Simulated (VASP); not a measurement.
# B (R-3m) in VASP: relaxation of cell and atoms with r2SCAN

Aim: the relaxation of cell and atoms of B with r2SCAN.

Program: VASP 6.6.1. These are calculated values, not measurements. Logs are shortened: lines on timing, memory, paths and dates and some standing lists are left out, and cuts for length are marked.

## 1. The cell of the first run

The structure is trigonal, space group R-3m (No. 166). Conventional cell: a = 4.918 Å, b = 4.918 Å, c = 12.581 Å, α = 90.00°, β = 90.00°, γ = 120.00°. Within 2.2 Å of B (site symmetry m) lie 6 B at 1.67 to 1.81 Å. B (site symmetry m) has 7 B at 1.79 to 2.01 Å within 2.4 Å.

## 2. Relaxation of cell and atoms, r2SCAN

The input, POSCAR:

```
B
1.0
    2.4589500000      1.4196754444      4.1935000000
   -2.4589500000      1.4196754444      4.1935000000
    0.0000000000     -2.8393508888      4.1935000000
B
12
Direct
    0.0101900000      0.6536100000      0.0101900000
    0.0101900000      0.0101900000      0.6536100000
    0.6536100000      0.0101900000      0.0101900000
    0.9898100000      0.3463900000      0.9898100000
    0.3463900000      0.9898100000      0.9898100000
    0.9898100000      0.9898100000      0.3463900000
    0.2211800000      0.6306000000      0.2211800000
    0.2211800000      0.2211800000      0.6306000000
    0.6306000000      0.2211800000      0.2211800000
    0.7788200000      0.3694000000      0.7788200000
    0.3694000000      0.7788200000      0.7788200000
    0.7788200000      0.7788200000      0.3694000000
```

The input, INCAR.step1:

```
SYSTEM = B
PREC     = Accurate       ! precision mode
ENCUT    = 600            ! plane-wave cutoff, eV
ISMEAR   = 0              ! smearing method
SIGMA    = 0.02           ! smearing width, eV
LREAL    = .False.        ! projectors in reciprocal space
LASPH    = .True.         ! aspherical terms in the spheres
NELM     = 60             ! most SCF steps
GGA      = PE             ! functional
ALGO     = Normal         ! electronic algorithm
EDIFF    = 1E-4           ! SCF threshold, eV
LWAVE    = .True.         ! write WAVECAR
LCHARG   = .False.        ! write CHGCAR
KPAR     = 4
```

The input, INCAR.step2:

```
SYSTEM = B
PREC     = Accurate       ! precision mode
ENCUT    = 600            ! plane-wave cutoff, eV
EDIFF    = 1E-6           ! SCF threshold, eV
ISMEAR   = 0              ! smearing method
SIGMA    = 0.02           ! smearing width, eV
LREAL    = .False.        ! projectors in reciprocal space
LASPH    = .True.         ! aspherical terms in the spheres
NELM     = 60             ! most SCF steps
ALGO     = Normal         ! electronic algorithm
ISIF     = 3              ! what is computed and relaxed
LWAVE    = .False.        ! write WAVECAR
LCHARG   = .False.        ! write CHGCAR
METAGGA  = R2SCAN         ! meta-GGA
LMIXTAU  = .True.       
IBRION   = 2              ! ionic algorithm
NSW      = 100            ! ionic steps
EDIFFG   = -0.005         ! ionic threshold
ISTART   = 1            
KPAR     = 4
```

The input, KPOINTS:

```
Automatic mesh
0
Gamma
  9 9 9
  0 0 0
```

Potentials or basis: VASP PAW PBE potentials, release 64 (B).

Command:

```
> cat potpaw_PBE.64/B/POTCAR > POTCAR
> cp INCAR.step1 INCAR
> mpirun -np 4 vasp_std > vasp.out
> cp INCAR.step2 INCAR
> mpirun -np 4 vasp_std > vasp.out
```

OUTCAR:

```text
SYSTEM = B
   PREC = Accurate
   ENCUT = 600
   EDIFF = 1E-6
   ISMEAR = 0
   LREAL = .False.
   LASPH = .True.
   NELM = 60
   ISIF = 3
   METAGGA = R2SCAN
   IBRION = 2
   NSW = 100
   EDIFFG = -0.005
   ISTART = 1

 ion  position               nearest neighbor table
   1  0.010  0.654  0.010-   4 1.67   2 1.75   3 1.75   7 1.80  11 1.81  12 1.81
   2  0.010  0.010  0.654-   6 1.67   3 1.75   1 1.75   8 1.80  10 1.81  11 1.81
   3  0.654  0.010  0.010-   5 1.67   2 1.75   1 1.75   9 1.80  10 1.81  12 1.81
   4  0.990  0.346  0.990-   1 1.67   6 1.75   5 1.75  10 1.80   9 1.81   8 1.81
   5  0.346  0.990  0.990-   3 1.67   6 1.75   4 1.75  11 1.80   7 1.81   8 1.81
   6  0.990  0.990  0.346-   2 1.67   4 1.75   5 1.75  12 1.80   9 1.81   7 1.81
   7  0.221  0.631  0.221-  11 1.79  12 1.79   1 1.80   5 1.81   6 1.81   8 2.01   9 2.01
   8  0.221  0.221  0.631-  10 1.79  11 1.79   2 1.80   4 1.81   5 1.81   7 2.01   9 2.01
   9  0.631  0.221  0.221-  10 1.79  12 1.79   3 1.80   4 1.81   6 1.81   8 2.01   7 2.01
  10  0.779  0.369  0.779-   9 1.79   8 1.79   4 1.80   3 1.81   2 1.81  12 2.01  11 2.01
  11  0.369  0.779  0.779-   7 1.79   8 1.79   5 1.80   1 1.81   2 1.81  12 2.01  10 2.01
  12  0.779  0.779  0.369-   7 1.79   9 1.79   6 1.80   3 1.81   1 1.81  10 2.01  11 2.01

  LATTYP: Found a trigonal (rhomboedric) cell.
 ALAT       =     5.0643218421
 COS(alpha) =     0.5284944640

  Lattice vectors:

 A1 = (   2.4589500000,   1.4196754444,   4.1935000000)
 A2 = (  -2.4589500000,   1.4196754444,   4.1935000000)
 A3 = (   0.0000000000,  -2.8393508888,   4.1935000000)

Analysis of symmetry for initial positions (statically):
=====================================================================
 Subroutine PRICEL returns:
 Original cell was already a primitive cell.

 Routine SETGRP: Setting up the symmetry group for a
 trigonal (rhombohedral) supercell.

 Subroutine GETGRP returns: Found 12 space group operations
 (whereof 12 operations were pure point group operations)
 out of a pool of 12 trial point group operations.

The static configuration has the point symmetry D_3d.

Analysis of symmetry for dynamics (positions and initial velocities):
=====================================================================
 Subroutine PRICEL returns:
 Original cell was already a primitive cell.

 Routine SETGRP: Setting up the symmetry group for a
 trigonal (rhombohedral) supercell.

 Subroutine GETGRP returns: Found 12 space group operations
 (whereof 12 operations were pure point group operations)
 out of a pool of 12 trial point group operations.

The dynamic configuration has the point symmetry D_3d.

 Subroutine INISYM returns: Found 12 space group operations
 (whereof 12 operations are pure point group operations),
 and found     1 'primitive' translations

----------------------------------------------------------------------------------------

                                     Primitive cell

  volume of cell :      87.8348

  direct lattice vectors                    reciprocal lattice vectors
     2.458950000  1.419675444  4.193500000     0.203338823  0.117397724  0.079488097
    -2.458950000  1.419675444  4.193500000    -0.203338823  0.117397724  0.079488097
     0.000000000 -2.839350889  4.193500000     0.000000000 -0.234795449  0.079488097

  length of vectors
     5.064321842  5.064321842  5.064321842     0.247885579  0.247885579  0.247885579

  position of ions in fractional coordinates (direct lattice)
     0.010190000  0.653610000  0.010190000
     0.010190000  0.010190000  0.653610000
     0.653610000  0.010190000  0.010190000
     0.989810000  0.346390000  0.989810000
     0.346390000  0.989810000  0.989810000
     0.989810000  0.989810000  0.346390000
     0.221180000  0.630600000  0.221180000
     0.221180000  0.221180000  0.630600000
     0.630600000  0.221180000  0.221180000
     0.778820000  0.369400000  0.778820000
     0.369400000  0.778820000  0.778820000
     0.778820000  0.778820000  0.369400000

  ion indices of the primitive-cell ions
   primitive index   ion index
                 1           1
                 2           2
                 3           3
                 4           4
                 5           5
                 6           6
                 7           7
                 8           8
                 9           9
                10          10
                11          11
                12          12

----------------------------------------------------------------------------------------

 KPOINTS: Automatic mesh

Automatic generation of k-mesh.
 Grid dimensions read from file:
 generate k-points for:    9    9    9

 Generating k-lattice:

  Cartesian coordinates                     Fractional coordinates (reciprocal lattice)
     0.022593203  0.013044192  0.008832011     0.111111111  0.000000000 -0.000000000
    -0.022593203  0.013044192  0.008832011     0.000000000  0.111111111 -0.000000000
     0.000000000 -0.026088383  0.008832011    -0.000000000 -0.000000000  0.111111111

  Length of vectors
     0.027542842  0.027542842  0.027542842

  Shift w.r.t. Gamma in fractional coordinates (k-lattice)
     0.000000000  0.000000000  0.000000000

 Subroutine IBZKPT returns following result:
 ===========================================

 Found     85 irreducible k-points:

 Following reciprocal coordinates:
            Coordinates               Weight
  0.000000  0.000000  0.000000      1.000000
  0.111111  0.000000  0.000000      6.000000
  0.222222 -0.000000  0.000000      6.000000
  0.333333 -0.000000  0.000000      6.000000
  0.444444 -0.000000  0.000000      6.000000
  0.111111  0.111111  0.000000      6.000000
[... 16 lines left out ...]
 -0.333333  0.333333  0.000000      6.000000
  0.444444  0.444444  0.000000      6.000000
 [... further k-points ...]
   k-points           NKPTS =     85   k-points in BZ     NKDIM =     85   number of bands    NBANDS=     25
   number of dos      NEDOS =    301   number of ions     NIONS =     12
   total plane-waves  NPLWV =  64000
   dimension x,y,z NGX =    40 NGY =   40 NGZ =   40
   dimension x,y,z NGXF=    80 NGYF=   80 NGZF=   80
   ions per type =              12
   NGX,Y,Z   is equivalent  to a cutoff of  13.13, 13.13, 13.13 a.u.
   NGXF,Y,Z  is equivalent  to a cutoff of  26.26, 26.26, 26.26 a.u.
 SYSTEM =  B
   PREC   = accura    normal or accurate (medium, high low for compatibility)
   ISTART =      1    job   : 0-new  1-cont  2-samecut
   ICHARG =      0    charge: 1-file 2-atom 10-const
   ISPIN  =      1    spin polarized calculation?
   LNONCOLLINEAR =      F non collinear calculations
   LSORBIT =      F    spin-orbit coupling
   LASPH  =      T    aspherical Exc in radial PAW
   ENCUT  =  600.0 eV  44.10 Ry    6.64 a.u.  10.11 10.11 10.11*2*pi/ulx,y,z
   NELM   =     60;   NELMIN=  2; NELMDL=  0     # of ELM steps
   EDIFF  = 0.1E-05   stopping-criterion for ELM
   LREAL  =      F    real-space projection
   EDIFFG = -.5E-02   stopping-criterion for IOM
   NSW    =    100    number of steps for IOM
   IBRION =      2    ionic relax: 0-MD 1-quasi-New 2-CG
   NFREE  =      1    steps in history (QN), initial steepest desc. (CG)
   ISIF   =      3    stress and relaxation
   ISYM   =      2    0-nonsym 1-usesym 2-fastsym
   POTIM  = 0.5000    time-step for ionic-motion
   TEBEG  =    0.0;   TEEND  =   0.0 temperature during run
   PSTRESS=    0.0 pullay stress
   NELECT =      36.0000    total number of electrons
   NUPDOWN=      -1.0000    fix difference up-down
   EMIN   =  10.00;   EMAX   =-10.00  energy-range for DOS
   EFERMI =   0.00;   METHOD = LEGACY
   ISMEAR =     0;   SIGMA  =   0.02  broadening in eV -4-tet -1-fermi 0-gaus
   EFERMI_NEDOS =   21; number of points for ismear=-14 and -15
   IALGO  =     38    algorithm
   IMIX   =      4    mixing-type and parameters
     AMIX     =   0.40;   BMIX     =  1.00
     AMIX_MAG =   1.60;   BMIX_MAG =  1.00
  volume/ion in A,a.u.               =       7.32        49.39
  Fermi-wavevector in a.u.,A,eV,Ry     =   1.216056  2.298012 20.120177  1.478791
  Thomas-Fermi vector in A             =   2.351422
   LORBIT       =      0    0 simple, 1 ext, 2 COOP (PROOUT), +10 PAW based schemes
   METAGGA = R2SCAN    functional components
   LHFCALC =     F    Hartree Fock is set to
   AEXX    =    0.0000 exact exchange contribution
   IVDW    =     0    specifies the selected vdW correction
   LEPSILON=     F    determine dielectric tensor
   LRPA    =     F    only Hartree local field effects (RPA)
 conjugate gradient relaxation of ions
 non-spin polarized calculation
 Gauss-broadening in eV      SIGMA  =   0.02
  energy-cutoff  :      600.00
  volume of cell :       87.83
 maximum number of plane-waves:      2951
   NGX = 21   NGY = 21   NGZ = 21

--------------------------------------- Ionic step        1  -------------------------------------------

 number of electron      36.0000000 magnetization

 Free energy of the ion-electron system (eV)
  ---------------------------------------------------
  ext. energy  EPLUGINS =         0.00000000
  ---------------------------------------------------
  free energy    TOTEN  =       -88.12705756 eV

  energy without entropy =      -88.12705756  energy(sigma->0) =      -88.12705756

------------------------ aborting loop because EDIFF is reached ----------------------------------------

  FORCE on cell =-STRESS in cart. coord.  units (eV):
  Direction    XX          YY          ZZ          XY          YZ          ZX
  --------------------------------------------------------------------------------------
  -------------------------------------------------------------------------------------
  Total       -1.8866723     -1.8866723     -1.9547660      0.0000000      0.0000000      0.0000000
  in kB      -34.4144153    -34.4144153    -35.6564984      0.0000000      0.0000000      0.0000000
  external PRESSURE =     -34.8284430 kB  Pullay stress =       0.0000000 kB
[... 261 lines left out ...]
  energy  without entropy=      -88.1438556815  energy(sigma->0) =      -88.14385568

--------------------------------------- Ionic step        7  -------------------------------------------

 number of electron      36.0000000 magnetization

 Free energy of the ion-electron system (eV)
  ---------------------------------------------------
  ext. energy  EPLUGINS =         0.00000000
  ---------------------------------------------------
  free energy    TOTEN  =       -88.14386328 eV

  energy without entropy =      -88.14386328  energy(sigma->0) =      -88.14386328

 E-fermi :   5.9863     XC(G=0): -12.3042

 val. band max:        5.8964601228   @ k =   0.4444   0.4444   0.4444
 cond. band min:       7.5178151960   @ k =  -0.3333  -0.3333   0.2222
 fundamental gap:      1.6213550732
 Fermi energy:         5.9863189104

 k-point     1 :       0.0000    0.0000    0.0000
  band No.  band energies     occupation
      1     -11.2595      2.00000
      2      -5.2243      2.00000
      3      -4.9646      2.00000
      4      -4.9646      2.00000
      5      -3.6807      2.00000
      6      -3.0635      2.00000
[... 661 lines left out ...]
     24      11.8697      0.00000
     25      12.1426      0.00000

 [... further k-points ...]

------------------------ aborting loop because EDIFF is reached ----------------------------------------

  FORCE on cell =-STRESS in cart. coord.  units (eV):
  Direction    XX          YY          ZZ          XY          YZ          ZX
  --------------------------------------------------------------------------------------
  -------------------------------------------------------------------------------------
  Total        0.0073183      0.0073183      0.0041685     -0.0000000      0.0000000     -0.0000000
  in kB        0.1351880      0.1351880      0.0770029     -0.0000000      0.0000000     -0.0000000
  external PRESSURE =       0.1157930 kB  Pullay stress =       0.0000000 kB
[... 27 lines left out ...]
  FREE ENERGIE OF THE ION-ELECTRON SYSTEM (eV)
  ---------------------------------------------------
  free  energy   TOTEN  =       -88.1438632788 eV

  energy  without entropy=      -88.1438632788  energy(sigma->0) =      -88.14386328

 reached required accuracy - stopping structural energy minimisation
```

It took 23 min on 4 MPI ranks of Oxide Virtual Turin-like, shared host; peak memory 0.33 GiB.

What came out:

| Item | Value |
| --- | --- |
| Free energy | -88.1439 eV |
| Relaxed volume | 7.23 Å³/atom |
| Relaxed cell | a = 5.041 Å, b = 5.041 Å, c = 5.041 Å, α = 58.16°, β = 58.16°, γ = 58.16° |
| Space group after relaxing (to 0.1 Å) | R-3m (No. 166) |
| Energy gained by relaxing | 1.4 meV/atom |
| Ionic steps | 7 |
| Pressure after relaxing | 0.0 GPa |
| Largest force after relaxing | 0.004 eV/Å |
| Band gap on the k mesh | 1.62 eV (least direct gap 2.03 eV) |

Forces in eV/Å, atoms in the order of the input:
```
B    0.000  0.000  0.001
B    0.000  0.000  0.001
B    0.000  0.000  0.001
B    0.000  0.000 -0.001
B    0.000  0.000 -0.001
B    0.000  0.000 -0.001
B   -0.002  0.001  0.004
B    0.000 -0.002  0.004
B    0.002  0.001  0.004
B    0.002 -0.001 -0.004
B   -0.002 -0.001 -0.004
B    0.000  0.002 -0.004
```

Step by step:
| step | energy change (eV) | largest force (eV/Å) | pressure (GPa) | volume (Å³) |
| --- | --- | --- | --- | --- |
| 1 | 0.0000 | 0.2311 | -3.48 | 87.83 |
| 2 | 0.0040 | 0.3366 | 3.40 | 85.83 |
| 3 | -0.0162 | 0.0717 | -0.31 | 86.87 |
| 4 | -0.0163 | 0.0876 | 0.23 | 86.65 |
| 5 | -0.0167 | 0.0180 | -0.02 | 86.75 |
| 6 | -0.0168 | 0.0058 | 0.01 | 86.73 |
| 7 | -0.0168 | 0.0040 | 0.01 | 86.73 |

Final structure:
```yaml
crystal:
  lattice:
    - [2.44973, 1.41435, 4.17211]
    - [-2.44973, 1.41435, 4.17211]
    - [0.00000, -2.82870, 4.17211]
  atoms:
    - { symbol: B, position: [0.00988, 0.65434, 0.00988] }
    - { symbol: B, position: [0.00988, 0.00988, 0.65434] }
    - { symbol: B, position: [0.65434, 0.00988, 0.00988] }
    - { symbol: B, position: [0.99012, 0.34566, 0.99012] }
    - { symbol: B, position: [0.34566, 0.99012, 0.99012] }
    - { symbol: B, position: [0.99012, 0.99012, 0.34566] }
    - { symbol: B, position: [0.22058, 0.63160, 0.22058] }
    - { symbol: B, position: [0.22058, 0.22058, 0.63160] }
    - { symbol: B, position: [0.63160, 0.22058, 0.22058] }
    - { symbol: B, position: [0.77942, 0.36840, 0.77942] }
    - { symbol: B, position: [0.36840, 0.77942, 0.77942] }
    - { symbol: B, position: [0.77942, 0.77942, 0.36840] }
```

Caveat: the PAW data sets were made with another functional, which shifts forces and pressure a little. r2SCAN opens gaps a little over a GGA but as a rule still falls short of measured ones.
